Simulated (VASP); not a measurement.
# InGa3Se2 (P4mm) in VASP: notebook, part 2 of 2

VASP 6.6.1.

### 3 Single point, PBE

This run uses another cell than the first one, of 22.45 Å³/atom.

Contents of INCAR:

```
SYSTEM = InGa3Se2
PREC = Accurate ; ENCUT = 520
EDIFF = 1E-6 ; ISMEAR = 0
SIGMA = 0.1 ; LREAL = .FALSE.
LASPH = .TRUE. ; NELM = 100
ALGO = Normal ; ISIF = 2
LWAVE = .FALSE. ; LCHARG = .FALSE.
GGA = PE ; NBANDS = 41
```

Contents of KPOINTS:

```
Automatic mesh
0
G
  4 4 4
  0 0 0
```

Contents of POSCAR:

```
InGa3Se2
1.0
    4.8993766500      0.0000000000      0.0000000000
    0.0000000000      4.8993766500      0.0000000000
    0.0000000000      0.0000000000      5.6108197700
In Ga Se
1 3 2
Direct
    0.0000000000      0.0000000000      0.0654763100
    0.0000000000      0.0000000000      0.5078049800
    0.5000000000      0.0000000000      0.5448516400
    0.0000000000      0.5000000000      0.5448516400
    0.5000000000      0.0000000000      0.9927880400
    0.0000000000      0.5000000000      0.9927880400
```

Potentials or basis: VASP PAW PBE potentials, release 64 (In_d, Ga_d, Se).

Launch:

```sh
$ cat potpaw_PBE.64/In_d/POTCAR potpaw_PBE.64/Ga_d/POTCAR potpaw_PBE.64/Se/POTCAR > POTCAR
$ mpirun -np 1 vasp_std > vasp.out
```

Run time: 44 s. Hardware: 1 thread of Intel Xeon 6975P-C (Granite Rapids), shared host; peak memory 0.26 GiB.

The run converged. Its results:

| Quantity | Value |
| --- | --- |
| Free energy | -16.3369 eV |
| Pressure | 15.1 GPa |
| Largest force | 1.039 eV/Å |
| Band gap on the k mesh | zero (bands 32 and 33 overlap by 1.43 eV) |

Forces on the atoms (eV/Å):
```
In   0.000  0.000 -0.537
Ga   0.000  0.000  1.039
Ga   0.000  0.000  0.284
Ga   0.000  0.000  0.284
Se   0.000  0.000 -0.535
Se   0.000  0.000 -0.535
```

Stress tensor (GPa, compression positive):
```
17.36  0.00  0.00
 0.00 17.36  0.00
 0.00  0.00 10.71
```

Levels at points of the mesh, in eV from the Fermi level:
```tsv
k point	band 28	band 29	band 30	band 31	band 32	band 33	band 34	band 35	band 36	band 37
(0.00, 0.00, 0.00)	-2.46	-2.34	-1.59	-1.59	-0.79	-0.79	0.93	1.33	4.30	4.30
(0.50, 0.00, 0.00)	-3.75	-2.06	-1.85	-1.09	-1.03	-0.18	2.41	2.59	3.39	4.52
(0.50, 0.50, 0.00)	-3.62	-3.62	-2.27	-0.26	-0.21	0.56	4.11	4.11	4.29	5.28
(0.00, 0.00, 0.50)	-2.49	-2.47	-2.47	-0.65	-0.65	-0.47	0.77	0.96	3.72	3.72
(0.50, 0.00, 0.50)	-2.01	-1.90	-1.64	-0.84	-0.21	0.61	1.56	1.94	2.59	3.47
(0.50, 0.50, 0.50)	-1.31	-0.61	-0.61	-0.17	0.64	1.24	2.64	2.64	4.03	4.68
```

Caveat: the stress differs along the axes, from 11 to 17 GPa; spin-orbit coupling is left out, which moves the levels of the heavy elements; forces of over 1 eV/Å act on the atoms, so gaps and moduli don't describe the material at rest.

### 4 Relaxation of cell and atoms, PBE

This run uses another cell than the first one, of 22.45 Å³/atom.

Contents of INCAR:

```
PREC = Accurate
ENCUT = 600
EDIFF = 1E-6
ISMEAR = 0
SIGMA = 0.1
LREAL = F
LASPH = T
NELM = 80
ALGO = Normal
ISIF = 3
LWAVE = F
LCHARG = F
GGA = PE
IBRION = 2
NSW = 90
EDIFFG = -0.04
```

Contents of KPOINTS:

```
Automatic mesh
0
Gamma
  4 4 4
```

POSCAR is that of step 3.

Launch:

```sh
$ cat potpaw_PBE.64/In_d/POTCAR potpaw_PBE.64/Ga_d/POTCAR potpaw_PBE.64/Se/POTCAR > POTCAR
$ mpirun -np 1 vasp_std > vasp.out
```

It took 30 min on 1 thread of Intel Xeon 6975P-C (Granite Rapids), shared host; peak memory 0.33 GiB.

It converged, with:

* Free energy: -18.2536 eV
* Relaxed volume: 28.13 Å³/atom
* Relaxed cell: a = 5.623 Å, b = 5.623 Å, c = 5.338 Å, α = 90.00°, β = 90.00°, γ = 90.00°
* Space group after relaxing (to 0.1 Å): P4/mmm (No. 123)
* Energy gained by relaxing: 319.5 meV/atom
* Ionic steps: 46
* Pressure after relaxing: 0.0 GPa
* Largest force after relaxing: 0.014 eV/Å
* Band gap on the k mesh: zero (bands 32 and 33 overlap by 1.54 eV)

Forces in eV/Å, atoms in the order of the input:
```
In   0.000  0.000  0.004
Ga   0.000  0.000 -0.013
Ga   0.000  0.000  0.014
Ga   0.000  0.000  0.014
Se   0.000  0.000 -0.010
Se   0.000  0.000 -0.010
```

The path:
| step | energy change (eV) | largest force (eV/Å) | pressure (GPa) | volume (Å³) |
| --- | --- | --- | --- | --- |
| 1 | 0.0000 | 1.0384 | 15.16 | 134.68 |
| 3 | -1.5662 | 0.6516 | -0.30 | 174.47 |
| 5 | -1.6711 | 0.5465 | -0.27 | 175.00 |
| 7 | -1.7020 | 0.6460 | 0.13 | 174.62 |
| 9 | -1.7485 | 0.2343 | 0.23 | 176.45 |
| 11 | -1.7569 | 0.2097 | -0.30 | 178.67 |
| 13 | -1.7821 | 0.1038 | -0.28 | 177.92 |
| 15 | -1.7914 | 0.0997 | -0.23 | 177.04 |
| 17 | -1.7966 | 0.0701 | 0.02 | 174.25 |
| 19 | -1.8174 | 0.1762 | 0.20 | 170.82 |
| 21 | -1.8265 | 0.2988 | 0.39 | 169.19 |
| 23 | -1.8316 | 0.5046 | 0.74 | 167.33 |
| 25 | -1.8332 | 0.5807 | 0.85 | 166.84 |
| 27 | -1.8392 | 0.5461 | 0.74 | 167.15 |
| 29 | -1.8589 | 0.4002 | 0.28 | 168.58 |
| 31 | -1.8701 | 0.1843 | -0.21 | 170.25 |
| 33 | -1.8785 | 0.3196 | 0.27 | 168.07 |
| 35 | -1.8869 | 0.2660 | 0.24 | 168.00 |
| 37 | -1.9031 | 0.1034 | 0.11 | 167.69 |
| 39 | -1.9131 | 0.1132 | 0.16 | 168.26 |
| 41 | -1.9148 | 0.0710 | 0.00 | 169.11 |
| 43 | -1.9152 | 0.0619 | -0.15 | 169.69 |
| 45 | -1.9169 | 0.0598 | -0.01 | 168.90 |
| 46 | -1.9172 | 0.0142 | 0.05 | 168.78 |

Final structure:
```
In Ga Se
1.0
     5.62289    0.00000    0.00000
     0.00000    5.62289    0.00000
     0.00000    0.00000    5.33826
In Ga Se
1 3 2
Direct
  0.00000 0.00000 0.02609
  0.00000 0.00000 0.52644
  0.50000 0.00000 0.52293
  0.00000 0.50000 0.52293
  0.50000 0.00000 0.02508
  0.00000 0.50000 0.02508
```

Levels at points of the mesh, in eV from the Fermi level:
| k point | band 30 | band 31 | band 32 | band 33 | band 34 | band 35 |
| --- | --- | --- | --- | --- | --- | --- |
| (0.00, 0.00, 0.00) | -1.06 | -1.06 | -0.24 | -0.24 | 0.17 | 0.60 |
| (0.50, 0.00, 0.00) | -1.59 | -1.54 | -0.49 | -0.01 | 1.23 | 2.61 |
| (0.50, 0.50, 0.00) | -1.40 | -1.13 | -0.29 | 1.26 | 2.19 | 2.19 |
| (0.00, 0.00, 0.50) | -1.52 | -0.79 | -0.79 | 0.69 | 1.65 | 2.48 |
| (0.50, 0.00, 0.50) | -1.20 | 0.32 | 0.53 | 1.14 | 1.57 | 1.99 |
| (0.50, 0.50, 0.50) | -0.09 | 0.68 | 0.68 | 1.53 | 2.77 | 2.77 |

Caveat: the volume moved by over 15 % at a fixed basis, so the end points are rough; spin-orbit coupling is left out, which moves the levels of the heavy elements.

### 5 Single point, PBE

This run uses another cell than the first one, of 29.64 Å³/atom.

Contents of INCAR:

```
SYSTEM = InGa3Se2
PREC     = Accurate       ! precision mode
ENCUT    = 520            ! plane-wave cutoff, eV
EDIFF    = 1E-6           ! SCF threshold, eV
ISMEAR   = 0              ! smearing method
SIGMA    = 0.1            ! smearing width, eV
LREAL    = .FALSE.        ! projectors in reciprocal space
LASPH    = .TRUE.         ! aspherical terms in the spheres
NELM     = 80             ! most SCF steps
ALGO     = Normal         ! electronic algorithm
ISIF     = 2              ! what is computed and relaxed
LWAVE    = .FALSE.        ! write WAVECAR
LCHARG   = .FALSE.        ! write CHGCAR
GGA      = PE             ! functional
NBANDS   = 41             ! bands
```

Contents of KPOINTS:

```
regular mesh
0
G
  8 8 6
  0 0 0
```

Contents of POSCAR:

```
InGa3Se2
1.0
    4.9284361491      0.0000000000      0.0000000000
    0.0000000000      4.9284361491      0.0000000000
    0.0000000000      0.0000000000      7.3213401983
In Ga Se
1 3 2
Direct
    0.0000000000      0.0000000000      0.1051407361
    0.0000000000      0.0000000000      0.4684748461
    0.5000000000      0.0000000000      0.6014829890
    0.0000000000      0.5000000000      0.6014829890
    0.5000000000      0.0000000000      0.9359895449
    0.0000000000      0.5000000000      0.9359895449
```

Potentials or basis: VASP PAW PBE potentials, release 64 (In_d, Ga_d, Se).

Launch:

```sh
$ cat potpaw_PBE.64/In_d/POTCAR potpaw_PBE.64/Ga_d/POTCAR potpaw_PBE.64/Se/POTCAR > POTCAR
$ mpirun -np 1 vasp_std > vasp.out
```

OUTCAR:

```text
SYSTEM = InGa3Se2
   PREC = Accurate
   ENCUT = 520
   EDIFF = 1E-6
   ISMEAR = 0
   LREAL = .FALSE.
   LASPH = .TRUE.
   NELM = 80
   ISIF = 2
   GGA = PE

 ion  position               nearest neighbor table
   1  0.000  0.000  0.105-   2 2.66   5 2.76   6 2.76   6 2.76   5 2.76
   2  0.000  0.000  0.468-   3 2.65   4 2.65   4 2.65   3 2.65   1 2.66
   3  0.500  0.000  0.601-   5 2.45   2 2.65   2 2.65
   4  0.000  0.500  0.601-   6 2.45   2 2.65   2 2.65
   5  0.500  0.000  0.936-   3 2.45   1 2.76   1 2.76
   6  0.000  0.500  0.936-   4 2.45   1 2.76   1 2.76

  LATTYP: Found a simple tetragonal cell.
[... 1262 lines left out ...]
  -------------------------------------------------------------------------------------
  Total        0.0522463      0.0522463      0.1318792      0.0000000      0.0000000      0.0000000
  in kB        0.4707143      0.4707143      1.1881687      0.0000000      0.0000000      0.0000000
  external PRESSURE =       0.7098658 kB  Pullay stress =       0.0000000 kB

 VOLUME and BASIS-vectors are now :
 -----------------------------------------------------------------------------
  energy-cutoff  :      520.00
  volume of cell :      177.83
      direct lattice vectors                 reciprocal lattice vectors
     4.928436149  0.000000000  0.000000000     0.202904120  0.000000000  0.000000000
     0.000000000  4.928436149  0.000000000     0.000000000  0.202904120  0.000000000
     0.000000000  0.000000000  7.321340198     0.000000000  0.000000000  0.136587015

 POSITION                                       TOTAL-FORCE (eV/Angst)
 -----------------------------------------------------------------------------------
      0.00000      0.00000      0.76977        -0.000000      0.000000      0.010820
      0.00000      0.00000      3.42986        -0.000000      0.000000     -0.009679
      2.46422      0.00000      4.40366        -0.000000      0.000000     -0.014736
      0.00000      2.46422      4.40366         0.000000      0.000000     -0.014736
      2.46422      0.00000      6.85270        -0.000000     -0.000000      0.014165
      0.00000      2.46422      6.85270        -0.000000      0.000000      0.014165
 -----------------------------------------------------------------------------------
    total drift:                               -0.000000      0.000000      0.000526

  FREE ENERGIE OF THE ION-ELECTRON SYSTEM (eV)
  ---------------------------------------------------
  free  energy   TOTEN  =       -18.4473131469 eV

  energy  without entropy=      -18.4360898095  energy(sigma->0) =      -18.44170148
```

It took 5.3 min on 1 thread of Intel Xeon 6975P-C (Granite Rapids), shared host; peak memory 0.54 GiB.

What came out:

```
Free energy            : -18.4473 eV
Pressure               : 0.1 GPa
Largest force          : 0.015 eV/Å
Band gap on the k mesh : zero (bands 32 and 33 overlap by 0.61 eV)
```

Forces on the atoms (eV/Å):
```
In   0.000  0.000  0.011
Ga   0.000  0.000 -0.010
Ga   0.000  0.000 -0.015
Ga   0.000  0.000 -0.015
Se   0.000  0.000  0.014
Se   0.000  0.000  0.014
```

Caveat: spin-orbit coupling is left out, which moves the levels of the heavy elements.

### 6 The runs side by side

| task | cell | k mesh | cutoff (eV) | gap on the mesh (eV) | pressure (GPa) | largest force (eV/Å) |
| --- | --- | --- | --- | --- | --- | --- |
| single point | a = 5.414, b = 5.414, c = 6.123 Å, 6 atoms, atomic positions A | 4 × 4 × 4 | 520 | none | 0.3 | 0.02 |
| single point | a = 4.899, b = 4.899, c = 5.611 Å, 6 atoms, atomic positions B | 4 × 4 × 4 | 520 | none | 15.1 | 1.04 |
| relaxation of cell and atoms | relaxed from a = 4.899, b = 4.899, c = 5.611 Å, 6 atoms, atomic positions B | 4 × 4 × 4 | 600 | none | 0.0 | 0.01 |
| single point | a = 4.928, b = 4.928, c = 7.321 Å, 6 atoms, atomic positions C | 8 × 8 × 6 | 520 | none | 0.1 | 0.01 |

Alike in all rows: level PBE; potentials or basis VASP PAW PBE potentials, release 64 (In_d, Ga_d, Se); no spin polarisation; smearing gaussian 0.1 eV.

Caveats: spin-orbit coupling is left out, which moves the levels of the heavy elements; the stress differs along the axes, from 11 to 17 GPa (at least some runs); forces of over 1 eV/Å act on the atoms, so gaps and moduli don't describe the material at rest (at least some runs); the volume moved by over 15 % at a fixed basis, so the end points are rough (at least some runs).

Total energies depend on the potentials used, so only differences within one code and one set of settings carry meaning.
